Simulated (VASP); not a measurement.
SiB2:

```
Si B
1.0
     2.52191    0.00000    0.00000
    -1.26096    2.18404    0.00000
     0.00000    0.00000    6.19089
Si B
1 2
Direct
  0.00000 0.00000 0.00000
  0.33333 0.66667 0.65637
  0.66667 0.33333 0.34363
```

The cell was generated, and may not be a known phase.

| Property | Result |
| --- | --- |
| Program | VASP 6.6.1 |
| Task | relaxation of cell and atoms |
| Functional | PBE |
| Potentials or basis | VASP PAW PBE potentials, release 64 (Si, B) |
| Cutoff | 600 eV |
| k mesh | 9 × 9 × 3 |
| Occupations | gaussian, width 0.2 eV |
| Spin | no spin polarisation |

At the start: pressure -21.7 GPa; volume 11.37 Å³/atom.

Question: How do energy, volume and symmetry change on relaxing?

Answer: Over 27 steps the energy falls by 1403.7 meV/atom and the volume is 8.49 Å³/atom (-25.3 %); space group P-3m1 (No. 164, to 0.1 Å) before and after.

The path:
```tsv
step	energy change (eV)	largest force (eV/Å)	pressure (GPa)	volume (Å³)
1	0.0000	1.0698	-21.69	34.10
2	-1.0159	1.5207	-5.22	27.02
3	-1.1262	1.4668	7.43	25.04
4	-1.5027	0.5644	20.01	24.01
5	-1.6738	0.4836	34.77	23.28
6	-2.0603	1.5288	63.32	21.57
7	-0.5754	0.5776	148.45	17.08
8	-2.3690	0.6935	70.47	20.70
9	-2.4852	0.6414	101.23	19.00
10	-1.9558	1.2758	122.53	18.07
11	-2.4527	0.6873	104.71	18.84
12	-2.5370	0.8890	102.03	18.89
13	-2.5620	1.3512	95.53	19.00
14	-2.5859	1.2845	97.45	18.97
15	-2.7025	1.2394	92.52	19.15
16	-3.0216	1.0947	78.59	19.73
17	-3.5300	0.7915	54.53	20.91
18	-4.0990	0.1848	18.78	23.40
19	-3.9287	0.7618	-18.97	28.97
20	-4.2024	0.2752	-1.61	25.64
21	-4.2054	0.2190	0.72	25.33
22	-4.2051	0.1939	1.82	25.19
23	-4.2066	0.1745	1.69	25.21
24	-4.2092	0.1159	1.31	25.24
25	-4.2093	0.0972	1.19	25.26
26	-4.2100	0.0864	0.83	25.31
27	-4.2111	0.0562	-0.21	25.47
```

Final structure:
```cif
data_structure
_symmetry_space_group_name_H-M 'P 1'
_symmetry_Int_Tables_number 1
_cell_length_a 2.9235
_cell_length_b 2.9235
_cell_length_c 3.4410
_cell_angle_alpha 90.000
_cell_angle_beta 90.000
_cell_angle_gamma 120.000
_cell_volume 25.47
loop_
_atom_site_label
_atom_site_type_symbol
_atom_site_fract_x
_atom_site_fract_y
_atom_site_fract_z
_atom_site_occupancy
Si1 Si 0.00000 0.00000 0.00000 1
B1 B 0.33333 0.66667 0.57177 1
B2 B 0.66667 0.33333 0.42823 1
```

Caveat: the volume moved by over 15 % at a fixed basis, so the end points are rough; the relaxation stopped at a loose force limit of 0.08 eV/Å, so its end isn't a converged minimum.

Run time: the PBE cell relaxation behind this (3 atoms in its input) took 2.5 min (wall time) on one MPI rank of virtual AMD Turin. Command: `mpirun -np 1 vasp_std > vasp.out`. The host was shared with other jobs, which can slow a run.
